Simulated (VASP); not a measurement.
Input of a VASP 6.6.1 run:

INCAR

```
SYSTEM = NaF
  PREC = Accurate
  ENCUT = 520
  EDIFF = 1E-7
  ISMEAR = 0
  SIGMA = 0.01
  LREAL = .False.
  LASPH = .True.
  NELM = 60
  ALGO = Normal
  ISIF = 2
  LWAVE = .False.
  LCHARG = .False.
  GGA = PS
  NBANDS = 14
```

File KPOINTS:

```
regular mesh
0
Gamma
  10 10 10
  0 0 0
```

File POSCAR:

```
NaF
1.0
    0.0000000000      2.3150981336      2.3150981336
    2.3150981336      0.0000000000      2.3150981336
    2.3150981336      2.3150981336      0.0000000000
Na F
1 1
Direct
    0.0021597357      0.0021597357      0.0021597357
    0.5000000000      0.5000000000      0.5000000000
```

Potentials or basis: VASP PAW PBE potentials, release 64 (Na_pv, F).

Launch:

```bash
$ cat potpaw_PBE.64/Na_pv/POTCAR potpaw_PBE.64/F/POTCAR > POTCAR
$ mpirun -np 1 vasp_std > vasp.out
```

(1) What does it give for the largest force?

(2) What does it give for the band gap on the k mesh?

## Answers

(1) 0.040 eV/Å.

(2) 6.17 eV.

Caveat: the cell differs from its parent crystal (atom 1 moved by [0.01, 0.01, 0.01] A); the PAW data sets were made with another functional, which shifts forces and pressure a little.

The PBEsol single point behind this (2 atoms in its input) took 18 s of wall time on one MPI rank of Intel Xeon 8481C. The host was shared with other jobs, which can slow a run.
